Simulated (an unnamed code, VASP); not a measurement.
## H3Rh: VASP beside the unnamed code

```xyz
4
Lattice="2.8353 0.0000 0.0000 0.0000 2.8353 0.0000 0.0000 0.0000 2.8353" Properties=species:S:1:pos:R:3 pbc="T T T"
H     1.4177    1.4177    0.0000
H     1.4177    0.0000    1.4177
H     0.0000    1.4177    1.4177
Rh    0.0000    0.0000    0.0000
```

Change from the starting cell: species swapped into the Fe3Co type (P4/mmm, No. 123).

Alike in both runs: functional PBE; k mesh 6 × 6 × 6; occupations gaussian, width 0.1 eV; no spin polarisation.

The unnamed code relaxed the structure, and its values are those at the end. VASP's run is a single point on that final structure, the one shown.

|  | VASP | unnamed code |
| --- | --- | --- |
| version | VASP 6.6.1 | unnamed code |
| potentials or method | VASP PAW PBE potentials, release 64 (H, Rh_pv) | scalar-relativistic, plane waves, PAW |
| plane-wave cutoff (eV) | 500 | 420 |
| valence electrons in the cell | 18 | 20 |

VASP gave:

- gap on the k mesh at the Fermi level (eV): none
- pressure (GPa): -0.3

**Question.** What did the unnamed code give for the same quantities?

**Answer.** gap on the k mesh at the Fermi level (eV): none; pressure (GPa): 0.0.

A gap of «none» marks a metal or a gap that the smearing closes. The functional is the same, so the differences come from potentials, cutoffs and numerics. VASP's potentials hold 18 valence electrons a cell and the unnamed code's 20, so a difference there can come from the potentials and not from the codes.

The k mesh is coarse, so the values compare programs but aren't converged.

How long it took:

|  | VASP | unnamed code |
| --- | --- | --- |
| wall time | not given | 2.6 s |
| run on | 1 core | 1 thread |
| processor | Intel Xeon 8259CL | Arm Neoverse V1 |
| launch command | `mpirun -np 1 vasp_std > vasp.out` | `dft run input.yaml --threads 1 --pin off --max-ram 2048MiB --backend cpu --events-out ev --progress --plain --runs-dir out` |

Each time is that of a single run on a host shared with other jobs, which can slow it. The unnamed code's time covers its whole relaxation, of 4 steps. The unnamed code was a development build.
